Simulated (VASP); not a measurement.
# CrSiB3 (P-6m2) in VASP: further runs, part 2 of 2

VASP 6.6.1. The steps go on from the part before.

## (3) Single point, PBE, collinear spin, ferromagnetic start

This run uses another cell than the first one, of 10.56 Å³/atom.

INCAR

```
SYSTEM = CrSiB3
ALGO = Normal
EDIFF = 1E-7
ENCUT = 520
GGA = PE
ISIF = 2
ISMEAR = 0
ISPIN = 2
LASPH = .TRUE.
LCHARG = .FALSE.
LMAXMIX = 4
LORBIT = 11
LREAL = .FALSE.
LWAVE = .FALSE.
MAGMOM = 3 0 0 0 0
NBANDS = 24
NELM = 150
PREC = Accurate
SIGMA = 0.1
```

KPOINTS

```
k-points
0
G
  6 6 4
  0 0 0
```

POSCAR

```
CrSiB3
1.0
    3.7985912199     -0.0000000030      0.0000000000
   -1.8992956073      3.2896764965      0.0000000000
    0.0000000000      0.0000000000      4.2268391360
Cr Si B
1 1 3
Direct
    0.3333333333      0.6666666667      0.0000000000
    0.6666666667      0.3333333333      0.0000000000
    0.3333333333      0.6666666667      0.5000000000
    0.0000000000      0.0000000000      0.0000000000
    0.0000000000      0.0000000000      0.5000000000
```

Potentials or basis: VASP PAW PBE potentials, release 64 (Cr_pv, Si, B).

Run with:

```bash
$ cat potpaw_PBE.64/Cr_pv/POTCAR potpaw_PBE.64/Si/POTCAR potpaw_PBE.64/B/POTCAR > POTCAR
$ mpirun -np 1 vasp_std > vasp.out
```

Run time: 30 s. Hardware: 1 thread of Intel Xeon 6975P-C (Granite Rapids), shared host; peak memory 0.2 GiB.

It converged, with:

* Free energy: -29.1558 eV
* Pressure: 0.1 GPa
* Net moment: 0.00 μB per cell
* Valence electrons inside the program's atomic spheres: Cr 11.51; Si 1.70; B 1.62, 1.73, 1.47

Stress tensor (GPa, compression positive):
```
 0.18  0.00  0.00
 0.00  0.18  0.00
 0.00  0.00 -0.09
```

Levels at points of the mesh, in eV from the Fermi level:
Spin up:
```
           k point  band 10  band 11  band 12  band 13  band 14  band 15  band 16  band 17
(0.00, 0.00, 0.00)    -1.08    -1.08    -0.09    -0.09     1.33     2.29     3.27     3.27
(0.50, 0.00, 0.00)    -1.86    -1.52    -0.94    -0.44     0.12     1.28     1.34     3.21
(0.00, 0.00, 0.50)    -2.01    -0.24    -0.23     1.19     1.19     2.24     2.24     2.34
(0.50, 0.00, 0.50)    -2.80    -1.81    -0.90    -0.90     1.30     1.58     2.85     4.20
```
Spin down:
| k point | band 11 | band 12 | band 13 | band 14 | band 15 | band 16 |
| --- | --- | --- | --- | --- | --- | --- |
| (0.00, 0.00, 0.00) | -1.08 | -0.09 | -0.09 | 1.33 | 2.29 | 3.27 |
| (0.50, 0.00, 0.00) | -1.52 | -0.94 | -0.44 | 0.12 | 1.28 | 1.34 |
| (0.00, 0.00, 0.50) | -0.24 | -0.23 | 1.19 | 1.19 | 2.24 | 2.24 |
| (0.50, 0.00, 0.50) | -1.81 | -0.90 | -0.90 | 1.30 | 1.58 | 2.85 |

Caveat: the k points lie up to 0.37 Å⁻¹ apart.

## (4) Single point, PBE

This run uses another cell than the first one, of the same volume but with other edges.

INCAR

```
SYSTEM = CrSiB3
PREC = Accurate ; ENCUT = 520
EDIFF = 1E-7 ; ISMEAR = 0
SIGMA = 0.1 ; LREAL = .FALSE.
LASPH = .TRUE. ; NELM = 100
ALGO = Normal ; ISIF = 2
LWAVE = .FALSE. ; LCHARG = .FALSE.
GGA = PE ; NBANDS = 20
```

KPOINTS

```
regular mesh
0
G
  12 12 10
  0 0 0
```

POSCAR: that of step 3 with these lines changed.

```diff
@@ -2,5 +2,5 @@
 1.0
-    3.7985912199     -0.0000000030      0.0000000000
-   -1.8992956073      3.2896764965      0.0000000000
-    0.0000000000      0.0000000000      4.2268391360
+    3.9063263276      0.0000000000      0.0000000000
+   -1.9531631638      3.3829778352      0.0000000000
+    0.0000000000      0.0000000000      3.9855921718
 Cr Si B
```

Run with:

```bash
$ cat potpaw_PBE.64/Cr_pv/POTCAR potpaw_PBE.64/Si/POTCAR potpaw_PBE.64/B/POTCAR > POTCAR
$ mpirun -np 1 vasp_std > vasp.out
```

Wall time 55 s (1 thread of Intel Xeon 6975P-C (Granite Rapids), shared host); peak memory 0.25 GiB.

It converged, with:

- Free energy: -29.2839 eV
- Pressure: -0.1 GPa
- Band gap on the k mesh: zero (an odd number of electrons rules out a gap without spin polarisation)

Stress tensor (GPa, compression positive):
```
-0.07  0.00  0.00
 0.00 -0.07  0.00
 0.00  0.00 -0.17
```

Levels at points of the mesh, in eV from the Fermi level:
| k point | band 11 | band 12 | band 13 | band 14 | band 15 | band 16 |
| --- | --- | --- | --- | --- | --- | --- |
| (0.00, 0.00, 0.00) | -1.33 | -0.10 | -0.10 | 1.27 | 1.94 | 3.20 |
| (0.50, 0.00, 0.00) | -1.10 | -0.84 | -0.37 | 0.79 | 1.24 | 1.30 |
| (0.00, 0.00, 0.50) | -0.97 | -0.84 | 1.15 | 1.15 | 2.02 | 2.02 |
| (0.50, 0.00, 0.50) | -1.79 | -1.29 | -0.78 | 1.61 | 1.91 | 2.75 |

Caveat: the run has no spin polarisation.

## (5) Relaxation of cell and atoms, PBE

This run uses another cell than the first one, of 10.56 Å³/atom.

INCAR

```
  PREC = Accurate
  ENCUT = 600
  EDIFF = 1E-7
  ISMEAR = 0
  SIGMA = 0.1
  LREAL = F
  LASPH = T
  NELM = 100
  ALGO = Normal
  ISIF = 3
  LWAVE = F
  LCHARG = F
  GGA = PE
  IBRION = 2
  NSW = 100
  EDIFFG = -0.01
```

KPOINTS

```
Automatic mesh
0
Gamma
  12 12 10
```

POSCAR: that of step 4 with these lines changed.

```diff
@@ -2,5 +2,5 @@
 1.0
-    3.9063263276      0.0000000000      0.0000000000
-   -1.9531631638      3.3829778352      0.0000000000
-    0.0000000000      0.0000000000      3.9855921718
+    3.7985912199      0.0000000000      0.0000000000
+   -1.8992956099      3.2896764950      0.0000000000
+    0.0000000000      0.0000000000      4.2268391360
 Cr Si B
```

Run with:

```bash
$ cat potpaw_PBE.64/Cr_pv/POTCAR potpaw_PBE.64/Si/POTCAR potpaw_PBE.64/B/POTCAR > POTCAR
$ mpirun -np 1 vasp_std > vasp.out
```

Wall time 6.2 min (1 thread of Intel Xeon 6975P-C (Granite Rapids), shared host); peak memory 0.27 GiB.

Results (log left out):

```yaml
Free_energy: -29.2856 eV
Relaxed_volume: 10.53 Å³/atom
Relaxed_cell: a = 3.905 Å, b = 3.905 Å, c = 3.985 Å, α = 90.00°, β = 90.00°, γ = 120.00°
Space_group_after_relaxing_to_0.1_Å: P-6m2 (No. 187)
Energy_gained_by_relaxing: 21.2 meV/atom
Ionic_steps: 11
Pressure_after_relaxing: 0.0 GPa
Band_gap_on_the_k_mesh: zero (an odd number of electrons rules out a gap without spin polarisation)
```

Stress tensor (GPa, compression positive):
```
 0.04  0.00  0.00
 0.00  0.04  0.00
 0.00  0.00 -0.05
```

The path:
```tsv
step	energy change (eV)	largest force (eV/Å)	pressure (GPa)	volume (Å³)
1	0.0000	0.0000	-0.05	52.82
2	-0.0410	0.0000	-0.29	52.78
3	-0.1053	0.0000	0.31	52.55
4	-0.1055	0.0000	0.26	52.56
5	-0.0927	0.0000	-0.33	52.69
6	-0.1056	0.0000	0.22	52.57
7	-0.1046	0.0000	-0.03	52.62
8	-0.1057	0.0000	0.18	52.58
9	-0.1057	0.0000	0.13	52.59
10	-0.1057	0.0000	-0.16	52.69
11	-0.1058	0.0000	0.01	52.63
```

Final structure:
```cif
data_structure
_symmetry_space_group_name_H-M 'P 1'
_symmetry_Int_Tables_number 1
_cell_length_a 3.9053
_cell_length_b 3.9053
_cell_length_c 3.9850
_cell_angle_alpha 90.000
_cell_angle_beta 90.000
_cell_angle_gamma 120.000
_cell_volume 52.63
loop_
_atom_site_label
_atom_site_type_symbol
_atom_site_fract_x
_atom_site_fract_y
_atom_site_fract_z
_atom_site_occupancy
Cr1 Cr 0.33333 0.66667 0.00000 1
Si1 Si 0.66667 0.33333 0.00000 1
B1 B 0.33333 0.66667 0.50000 1
B2 B 0.00000 0.00000 0.00000 1
B3 B 0.00000 0.00000 0.50000 1
```

Levels at points of the mesh, in eV from the Fermi level:
```csv
k point,band 11,band 12,band 13,band 14,band 15,band 16
"(0.00, 0.00, 0.00)",-1.33,-0.10,-0.10,1.27,1.94,3.21
"(0.50, 0.00, 0.00)",-1.10,-0.85,-0.38,0.79,1.24,1.30
"(0.00, 0.00, 0.50)",-0.96,-0.84,1.15,1.15,2.02,2.02
"(0.50, 0.00, 0.50)",-1.79,-1.29,-0.78,1.61,1.91,2.75
```

Caveat: the run has no spin polarisation. Spin polarisation is off, so any magnetic state and its effect on volume and gap are missing.

## (6) Relaxation of cell and atoms, PBE, collinear spin, ferromagnetic start

INCAR

```
PREC = Accurate
ENCUT = 600
EDIFF = 1E-6
ISMEAR = 0
SIGMA = 0.1
LREAL = False
LASPH = True
NELM = 150
ALGO = Normal
ISIF = 3
LWAVE = False
LCHARG = False
ISPIN = 2
MAGMOM = 3 0 0 0 0
LORBIT = 11
LMAXMIX = 4
GGA = PE
IBRION = 2
NSW = 90
EDIFFG = -0.04
```

KPOINTS

```
Automatic mesh
0
Gamma
  6 6 4
```

POSCAR

```
CrSiB3
1.0
    3.6660212900      0.0000000000      0.0000000000
   -1.8330106400      3.1748675600      0.0000000000
    0.0000000000      0.0000000000      4.5200203600
Cr Si B
1 1 3
Direct
    0.3333333300      0.6666666700      0.0000000000
    0.6666666700      0.3333333300      0.0000000000
    0.3333333300      0.6666666700      0.5000000000
    0.0000000000      0.0000000000      0.0000000000
    0.0000000000      0.0000000000      0.5000000000
```

Potentials or basis: VASP PAW PBE potentials, release 64 (Cr_pv, Si, B).

Run with:

```bash
$ cat potpaw_PBE.64/Cr_pv/POTCAR potpaw_PBE.64/Si/POTCAR potpaw_PBE.64/B/POTCAR > POTCAR
$ mpirun -np 1 vasp_std > vasp.out
```

Wall time 1.8 min (1 thread of Intel Xeon 6975P-C (Granite Rapids), shared host); peak memory 0.22 GiB.

Results (log left out):

* Free energy: -29.1573 eV
* Relaxed volume: 10.56 Å³/atom
* Relaxed cell: a = 3.802 Å, b = 3.802 Å, c = 4.218 Å, α = 90.00°, β = 90.00°, γ = 120.00°
* Space group after relaxing (to 0.1 Å): P-6m2 (No. 187)
* Energy gained by relaxing: 36.4 meV/atom
* Ionic steps: 6
* Pressure after relaxing: 0.1 GPa
* Net moment: 0.00 μB per cell
* Valence electrons inside the program's atomic spheres: Cr 11.51; Si 1.69; B 1.62, 1.73, 1.47

Stress tensor (GPa, compression positive):
```
0.01 0.00 0.00
0.00 0.01 0.00
0.00 0.00 0.17
```

Step by step:
```csv
step,energy change (eV),largest force (eV/Å),pressure (GPa),volume (Å³)
1,0.0000,0.0000,4.34,52.61
2,-0.1222,0.0000,-4.83,54.75
3,-0.1223,0.0000,-4.54,54.67
4,-0.1778,0.0000,-0.31,53.00
5,-0.1805,0.0000,0.88,52.58
6,-0.1822,0.0000,0.06,52.81
```

Final structure:
```
CELL_PARAMETERS angstrom
3.80222 0.00000 0.00000
-1.90111 3.29282 0.00000
0.00000 0.00000 4.21828
ATOMIC_POSITIONS crystal
Cr 0.33333 0.66667 0.00000
Si 0.66667 0.33333 0.00000
B 0.33333 0.66667 0.50000
B 0.00000 0.00000 0.00000
B 0.00000 0.00000 0.50000
```

Levels at points of the mesh, in eV from the Fermi level:
Spin up:
| k point | band 10 | band 11 | band 12 | band 13 | band 14 | band 15 | band 16 | band 17 |
| --- | --- | --- | --- | --- | --- | --- | --- | --- |
| (0.00, 0.00, 0.00) | -1.09 | -1.09 | -0.08 | -0.08 | 1.32 | 2.27 | 3.27 | 3.27 |
| (0.50, 0.00, 0.00) | -1.85 | -1.50 | -0.93 | -0.43 | 0.14 | 1.28 | 1.33 | 3.22 |
| (0.00, 0.00, 0.50) | -2.02 | -0.26 | -0.26 | 1.19 | 1.19 | 2.23 | 2.23 | 2.36 |
| (0.50, 0.00, 0.50) | -2.81 | -1.81 | -0.91 | -0.90 | 1.32 | 1.60 | 2.85 | 4.21 |
Spin down:
```csv
k point,band 9,band 10,band 11,band 12,band 13,band 14,band 15,band 16,band 17,band 18
"(0.00, 0.00, 0.00)",-1.29,-1.09,-1.09,-0.08,-0.08,1.32,2.27,3.27,3.27,4.06
"(0.50, 0.00, 0.00)",-3.36,-1.85,-1.50,-0.93,-0.43,0.14,1.28,1.33,3.22,3.70
"(0.00, 0.00, 0.50)",-2.02,-2.02,-0.26,-0.26,1.19,1.19,2.23,2.23,2.36,4.30
"(0.50, 0.00, 0.50)",-3.28,-2.81,-1.81,-0.91,-0.90,1.32,1.60,2.85,4.21,5.49
```
